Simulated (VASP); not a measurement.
Here is a VASP 6.6.1 calculation.

Contents of INCAR:

```
SYSTEM = TaC
PREC     = Accurate       ! precision mode
ENCUT    = 600            ! plane-wave cutoff, eV
EDIFF    = 1E-6           ! SCF threshold, eV
ISMEAR   = -1             ! smearing method
SIGMA    = 0.05           ! smearing width, eV
LREAL    = .FALSE.        ! projectors in reciprocal space
LASPH    = .TRUE.         ! aspherical terms in the spheres
NELM     = 120            ! most SCF steps
ALGO     = Normal         ! electronic algorithm
ISIF     = 2              ! what is computed and relaxed
LWAVE    = .FALSE.        ! write WAVECAR
LCHARG   = .TRUE.         ! write CHGCAR
GGA      = PS             ! functional
IVDW     = 13             ! dispersion correction
LELF     = .TRUE.         ! ELF
LVHAR    = .TRUE.       
NBANDS   = 14             ! bands
GGA_COMPAT= .FALSE.
```

File KPOINTS:

```
Automatic mesh
0
G
  10 10 10
  0 0 0
```

The input POSCAR:

```
TaC
1.0
    0.0000000000      2.2144331320      2.2144331320
    2.2144331320      0.0000000000      2.2144331320
    2.2144331320      2.2144331320      0.0000000000
Ta C
1 1
Direct
    0.0000000000      0.0000000000      0.0000000000
    0.5000000000      0.5000000000      0.5000000000
```

Potentials or basis: VASP PAW PBE potentials, release 64 (Ta_pv, C).

The run is started by

```bash
$ cat potpaw_PBE.64/Ta_pv/POTCAR potpaw_PBE.64/C/POTCAR > POTCAR
$ mpirun -np 1 vasp_std > vasp.out
```

**Question.** What does it give for the band gap on the k mesh?

**Answer.** Zero (an odd number of electrons rules out a gap without spin polarisation).

**Question.** Predict the dispersion energy per atom.

**Answer.** -0.174 eV.

Caveat: spin-orbit coupling is left out, which moves the levels of the heavy elements.

The PBEsol+D4 single point behind this (2 atoms in its input) took 13 s on one MPI rank of Intel Xeon Platinum 8488C (Sapphire Rapids). The host was shared, so the time is rough.
